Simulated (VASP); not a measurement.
# SiTe2 in VASP: notebook

SiTe2 is run at these levels: PBE, r2SCAN; tasks: single point.

All numbers are computed with VASP 6.6.1; they aren't measurements. Logs are shortened: lines on timing, memory, paths and dates and some standing lists are left out, and cuts for length are marked.

**1. The cell of the first run**

The cell holds a slab with vacuum, 3 atoms: a = 3.802 Å, b = 3.802 Å, c = 29.905 Å, α = 90.00°, β = 90.00°, γ = 120.00°.

**2. Single point, PBE**

File INCAR:

```
SYSTEM = SiTe2
ALGO = Normal ; DIPOL = 0.5 0.5 0.301
EDIFF = 1E-6 ; ENCUT = 400
GGA = PE ; GGA_COMPAT = .False.
IDIPOL = 3 ; ISIF = 2
ISMEAR = -1 ; LASPH = .True.
LCHARG = .True. ; LDIPOL = .True.
LELF = .True. ; LREAL = .False.
LVACPOTAV = .True. ; LVHAR = .True.
LWAVE = .False. ; NBANDS = 15
NELM = 120 ; NELMDL = -8
PREC = Accurate ; SIGMA = 0.02
```

File KPOINTS:

```
k-points
0
Gamma
  6 6 1
  0 0 0
```

File POSCAR:

```
SiTe2
1.0
    3.8016295439      0.0000000000      0.0000000000
   -1.9008147719      3.2923077608      0.0000000000
    0.0000000000      0.0000000000     29.9047523224
Si Te
1 2
Direct
    0.0000000000      0.0000000000      0.3009555104
    0.3333333333      0.6666666667      0.3544500925
    0.6666666667      0.3333333333      0.2474609284
```

Potentials or basis: VASP PAW PBE potentials, release 64 (Si, Te).

Started as:

```bash
cat potpaw_PBE.64/Si/POTCAR potpaw_PBE.64/Te/POTCAR > POTCAR
mpirun -np 1 vasp_std > vasp.out
```

OUTCAR:

```text
SYSTEM = SiTe2
   EDIFF = 1E-6
   ENCUT = 400
   GGA = PE
   ISIF = 2
   ISMEAR = -1
   LASPH = .True.
   LREAL = .False.
   NELM = 120
   NELMDL = -8
   PREC = Accurate

 ion  position               nearest neighbor table
   1  0.000  0.000  0.301-   3 2.72   3 2.72   3 2.72   2 2.72   2 2.72   2 2.72
   2  0.333  0.667  0.354-   1 2.72   1 2.72   1 2.72
   3  0.667  0.333  0.247-   1 2.72   1 2.72   1 2.72

  LATTYP: Found a hexagonal cell.
 ALAT       =     3.8016295439
 C/A-ratio  =     7.8662983800

  Lattice vectors:

 A1 = (   3.8016295439,   0.0000000000,   0.0000000000)
 A2 = (  -1.9008147719,   3.2923077608,   0.0000000000)
 A3 = (   0.0000000000,   0.0000000000,  29.9047523224)

Analysis of symmetry for initial positions (statically):
=====================================================================
 Subroutine PRICEL returns:
 Original cell was already a primitive cell.

 Routine SETGRP: Setting up the symmetry group for a
 hexagonal supercell.

 Subroutine GETGRP returns: Found 12 space group operations
 (whereof  6 operations were pure point group operations)
 out of a pool of 24 trial point group operations.

The static configuration has the point symmetry C_3v.
 The point group associated with its full space group is D_3d.

Analysis of symmetry for dynamics (positions and initial velocities):
=====================================================================
 Subroutine PRICEL returns:
 Original cell was already a primitive cell.

 Routine SETGRP: Setting up the symmetry group for a
 hexagonal supercell.

 Subroutine GETGRP returns: Found 12 space group operations
 (whereof  6 operations were pure point group operations)
 out of a pool of 24 trial point group operations.

The dynamic configuration has the point symmetry C_3v.
 The point group associated with its full space group is D_3d.

 Subroutine INISYM returns: Found 12 space group operations
 (whereof  6 operations are pure point group operations),
 and found     1 'primitive' translations

----------------------------------------------------------------------------------------

                                     Primitive cell

  volume of cell :     374.2919

  direct lattice vectors                    reciprocal lattice vectors
     3.801629544  0.000000000  0.000000000     0.263045094  0.151869156  0.000000000
    -1.900814772  3.292307761  0.000000000     0.000000000  0.303738311  0.000000000
     0.000000000  0.000000000 29.904752322     0.000000000  0.000000000  0.033439501

  length of vectors
     3.801629544  3.801629544 29.904752322     0.303738311  0.303738311  0.033439501

  position of ions in fractional coordinates (direct lattice)
     0.000000000  0.000000000  0.300955510
     0.333333333  0.666666667  0.354450093
     0.666666667  0.333333333  0.247460928

  ion indices of the primitive-cell ions
   primitive index   ion index
                 1           1
                 2           2
                 3           3

----------------------------------------------------------------------------------------

 KPOINTS: k-points

Automatic generation of k-mesh.
 Grid dimensions read from file:
 generate k-points for:    6    6    1

 Generating k-lattice:

  Cartesian coordinates                     Fractional coordinates (reciprocal lattice)
     0.043840849  0.025311526  0.000000000     0.166666667  0.000000000  0.000000000
     0.000000000  0.050623052  0.000000000     0.000000000  0.166666667  0.000000000
     0.000000000  0.000000000  0.033439501     0.000000000  0.000000000  1.000000000

  Length of vectors
     0.050623052  0.050623052  0.033439501

  Shift w.r.t. Gamma in fractional coordinates (k-lattice)
     0.000000000  0.000000000  0.000000000

 Subroutine IBZKPT returns following result:
 ===========================================

 Found      7 irreducible k-points:

 Following reciprocal coordinates:
            Coordinates               Weight
  0.000000  0.000000  0.000000      1.000000
  0.166667  0.000000  0.000000      6.000000
  0.333333  0.000000  0.000000      6.000000
  0.500000  0.000000  0.000000      3.000000
  0.166667  0.166667  0.000000      6.000000
  0.333333  0.166667  0.000000     12.000000
  0.333333  0.333333  0.000000      2.000000
   k-points           NKPTS =      7   k-points in BZ     NKDIM =      7   number of bands    NBANDS=     15
   number of dos      NEDOS =    301   number of ions     NIONS =      3
   total plane-waves  NPLWV = 153664
   dimension x,y,z NGX =    28 NGY =   28 NGZ =  196
   dimension x,y,z NGXF=    56 NGYF=   56 NGZF=  392
   ions per type =               1   2
   NGX,Y,Z   is equivalent  to a cutoff of  12.24, 12.24, 10.90 a.u.
   NGXF,Y,Z  is equivalent  to a cutoff of  24.49, 24.49, 21.79 a.u.
 SYSTEM =  SiTe2
   PREC   = accura    normal or accurate (medium, high low for compatibility)
   ISTART =      0    job   : 0-new  1-cont  2-samecut
   ICHARG =      2    charge: 1-file 2-atom 10-const
   ISPIN  =      1    spin polarized calculation?
   LNONCOLLINEAR =      F non collinear calculations
   LSORBIT =      F    spin-orbit coupling
   LASPH  =      T    aspherical Exc in radial PAW
   ENCUT  =  400.0 eV  29.40 Ry    5.42 a.u.   6.20  6.20 48.77*2*pi/ulx,y,z
   NELM   =    120;   NELMIN=  2; NELMDL= -8     # of ELM steps
   EDIFF  = 0.1E-05   stopping-criterion for ELM
   LREAL  =      F    real-space projection
   EDIFFG = 0.1E-04   stopping-criterion for IOM
   NSW    =      0    number of steps for IOM
   IBRION =     -1    ionic relax: 0-MD 1-quasi-New 2-CG
   NFREE  =      0    steps in history (QN), initial steepest desc. (CG)
   ISIF   =      2    stress and relaxation
   ISYM   =      2    0-nonsym 1-usesym 2-fastsym
   POTIM  = 0.5000    time-step for ionic-motion
   TEBEG  =    0.0;   TEEND  =   0.0 temperature during run
   PSTRESS=    0.0 pullay stress
   NELECT =      16.0000    total number of electrons
   NUPDOWN=      -1.0000    fix difference up-down
   EMIN   =  10.00;   EMAX   =-10.00  energy-range for DOS
   EFERMI =   0.00;   METHOD = LEGACY
   ISMEAR =    -1;   SIGMA  =   0.02  broadening in eV -4-tet -1-fermi 0-gaus
   EFERMI_NEDOS =   21; number of points for ismear=-14 and -15
   IALGO  =     38    algorithm
   IMIX   =      4    mixing-type and parameters
     AMIX     =   0.40;   BMIX     =  1.00
     AMIX_MAG =   1.60;   BMIX_MAG =  1.00
  volume/ion in A,a.u.               =     124.76       841.95
  Fermi-wavevector in a.u.,A,eV,Ry     =   0.572415  1.081708  4.458077  0.327659
  Thomas-Fermi vector in A             =   1.613279
   LORBIT       =      0    0 simple, 1 ext, 2 COOP (PROOUT), +10 PAW based schemes
   GGA     = PE    functional components
   LHFCALC =     F    Hartree Fock is set to
   AEXX    =    0.0000 exact exchange contribution
   IVDW    =     0    specifies the selected vdW correction
   LEPSILON=     F    determine dielectric tensor
   LRPA    =     F    only Hartree local field effects (RPA)
 non-spin polarized calculation
  energy-cutoff  :      400.00
  volume of cell :      374.29
 maximum number of plane-waves:      6853
 NGX is ok and might be reduce to    28
   NGX = 13   NGY = 13   NGZ = 97

 dipolmoment           0.000000      0.000000     -0.000016 electrons x Angstroem

 number of electron      16.0000002 magnetization

 dipolmoment           0.000000      0.000000      0.000004 electrons x Angstroem

 Free energy of the ion-electron system (eV)
  ---------------------------------------------------
  ext. energy  EPLUGINS =         0.00000000
  ---------------------------------------------------
  free energy    TOTEN  =       -11.53809631 eV

  energy without entropy =      -11.53081559  energy(sigma->0) =      -11.53445595

 E-fermi :  -2.3159     XC(G=0):  -2.4472

 val. band max:       -2.4894583600   @ k =   0.0000   0.0000   0.0000
 cond. band min:      -2.3015619669   @ k =   0.3333   0.0000   0.0000
 fundamental gap:      0.1878963931
 Fermi energy:        -2.3158723074

 k-point     1 :       0.0000    0.0000    0.0000
  band No.  band energies     occupation
      1     -15.8158      2.00000
      2     -13.9509      2.00000
      3      -8.4252      2.00000
      4      -4.2095      2.00000
      5      -3.0880      2.00000
      6      -3.0880      2.00000
      7      -2.4895      1.99966
      8      -2.4895      1.99966
      9      -1.1589      0.00000
     10       0.5398      0.00000
     11       0.8234      0.00000
     12       0.8234      0.00000
     13       1.7130      0.00000
     14       2.1027      0.00000
     15       2.5143      0.00000

 k-point     2 :       0.1667    0.0000    0.0000
  band No.  band energies     occupation
      1     -15.4830      2.00000
      2     -13.7106      2.00000
      3      -8.3970      2.00000
      4      -5.3588      2.00000
      5      -4.1543      2.00000
      6      -4.0246      2.00000
      7      -3.8196      2.00000
      8      -2.2844      0.34335
      9      -0.7570      0.00000
     10       0.7512      0.00000
     11       1.2765      0.00000
     12       1.9022      0.00000
     13       2.2778      0.00000
     14       2.4715      0.00000
     15       2.8997      0.00000
[... 59 lines left out ...]
      3     -10.0474      2.00000
      4      -7.4157      2.00000
      5      -6.2383      2.00000
      6      -5.5500      2.00000
      7      -4.1183      2.00000
      8      -3.3397      2.00000
      9      -1.6086      0.00000
     10       0.9590      0.00000
     11       1.5737      0.00000
     12       2.3891      0.00000
     13       2.7898      0.00000
     14       4.2796      0.00000
     15       4.4763      0.00000

 k-point     7 :       0.3333    0.3333    0.0000
  band No.  band energies     occupation
      1     -13.0183      2.00000
      2     -13.0183      2.00000
      3     -10.5914      2.00000
      4      -6.8926      2.00000
      5      -6.8926      2.00000
      6      -6.7069      2.00000
      7      -3.7704      2.00000
      8      -3.7704      2.00000
      9      -1.6873      0.00000
     10       1.6996      0.00000
     11       1.6996      0.00000
     12       2.2552      0.00000
     13       4.7190      0.00000
     14       4.7190      0.00000
     15       4.8823      0.00000

------------------------ aborting loop because EDIFF is reached ----------------------------------------

  FORCE on cell =-STRESS in cart. coord.  units (eV):
  Direction    XX          YY          ZZ          XY          YZ          ZX
  --------------------------------------------------------------------------------------
  -------------------------------------------------------------------------------------
  Total        0.0876478      0.0876478      0.7190637      0.0000000      0.0000000      0.0000000
  in kB        0.3751814      0.3751814      3.0779924      0.0000000      0.0000000      0.0000000
  external PRESSURE =       1.2761184 kB  Pullay stress =       0.0000000 kB

 VOLUME and BASIS-vectors are now :
 -----------------------------------------------------------------------------
  energy-cutoff  :      400.00
  volume of cell :      374.29
      direct lattice vectors                 reciprocal lattice vectors
     3.801629544  0.000000000  0.000000000     0.263045094  0.151869156  0.000000000
    -1.900814772  3.292307761  0.000000000     0.000000000  0.303738311  0.000000000
     0.000000000  0.000000000 29.904752322     0.000000000  0.000000000  0.033439501

 POSITION                                       TOTAL-FORCE (eV/Angst)
 -----------------------------------------------------------------------------------
      0.00000      0.00000      9.00000        -0.000000     -0.000000     -0.000000
     -0.00000      2.19487     10.59974        -0.000000      0.000000      0.228817
      1.90081      1.09744      7.40026         0.000000      0.000000     -0.228817
 -----------------------------------------------------------------------------------
    total drift:                               -0.000000     -0.000000      0.000032

  FREE ENERGIE OF THE ION-ELECTRON SYSTEM (eV)
  ---------------------------------------------------
  free  energy   TOTEN  =       -11.5380963093 eV

  energy  without entropy=      -11.5308155881  energy(sigma->0) =      -11.53445595

 vacuum level on the upper side and lower side of the slab         2.466         2.466
```

Wall time 90 s (1 thread of Intel Xeon 8481C, shared host); peak memory 0.38 GiB.

Results:

- Free energy: -11.5381 eV
- Largest force: 0.229 eV/Å
- Band gap on the k mesh: zero (bands 8 and 9 overlap by 0.60 eV)

Forces in eV/Å, atoms in the order of the input:
```
Si   0.000  0.000  0.000
Te   0.000  0.000  0.229
Te   0.000  0.000 -0.229
```

Caveat: spin-orbit coupling is left out, which moves the levels of the heavy elements.

**3. Single point, r2SCAN**

POSCAR is that of step 2.

File INCAR.step1:

```
  ALGO = Normal
  DIPOL = 0.5 0.5 0.301
  EDIFF = 1E-5
  ENCUT = 440
  GGA = PE
  GGA_COMPAT = F
  IDIPOL = 3
  ISMEAR = -1
  LASPH = T
  LCHARG = F
  LDIPOL = T
  LREAL = F
  LWAVE = T
  NBANDS = 15
  NELM = 120
  NELMDL = -8
  PREC = Accurate
  SIGMA = 0.02
```

File INCAR.step2:

```
  ALGO = Normal
  DIPOL = 0.5 0.5 0.301
  EDIFF = 1E-6
  ENCUT = 440
  GGA_COMPAT = F
  IDIPOL = 3
  ISIF = 2
  ISMEAR = -1
  ISTART = 1
  LASPH = T
  LCHARG = F
  LDIPOL = T
  LMIXTAU = T
  LREAL = F
  LWAVE = F
  METAGGA = R2SCAN
  NBANDS = 15
  NELM = 120
  PREC = Accurate
  SIGMA = 0.02
```

File KPOINTS:

```
k-points
0
Gamma
  6 6 1
```

Potentials or basis: VASP PAW PBE potentials, release 64 (Si, Te).

Started as:

```bash
cat potpaw_PBE.64/Si/POTCAR potpaw_PBE.64/Te/POTCAR > POTCAR
cp INCAR.step1 INCAR
mpirun -np 1 vasp_std > vasp.out
cp INCAR.step2 INCAR
mpirun -np 1 vasp_std > vasp.out
```

It took 7.2 min on 1 thread of Intel Xeon 8481C, shared host; peak memory 0.44 GiB.

It converged, with:

* Free energy: -59.3923 eV
* Largest force: 0.033 eV/Å
* Band gap on the k mesh: zero (bands 8 and 9 overlap by 0.46 eV)

Forces in eV/Å, atoms in the order of the input:
```
Si   0.000  0.000  0.000
Te   0.000  0.000 -0.033
Te   0.000  0.000  0.033
```

Levels at points of the mesh, in eV from the Fermi level:
| k point | band 5 | band 6 | band 7 | band 8 | band 9 | band 10 | band 11 | band 12 |
| --- | --- | --- | --- | --- | --- | --- | --- | --- |
| (0.00, 0.00, 0.00) | -0.86 | -0.86 | -0.21 | -0.21 | 1.52 | 3.30 | 3.33 | 3.33 |
| (0.50, 0.00, 0.00) | -3.15 | -3.12 | -1.52 | -0.70 | -0.46 | 3.11 | 4.03 | 4.68 |

Caveat: the PAW data sets were made with another functional, which shifts forces and pressure a little; spin-orbit coupling is left out, which moves the levels of the heavy elements.

The gap in the log of VASP goes by the Fermi energy; the results here count the filled bands.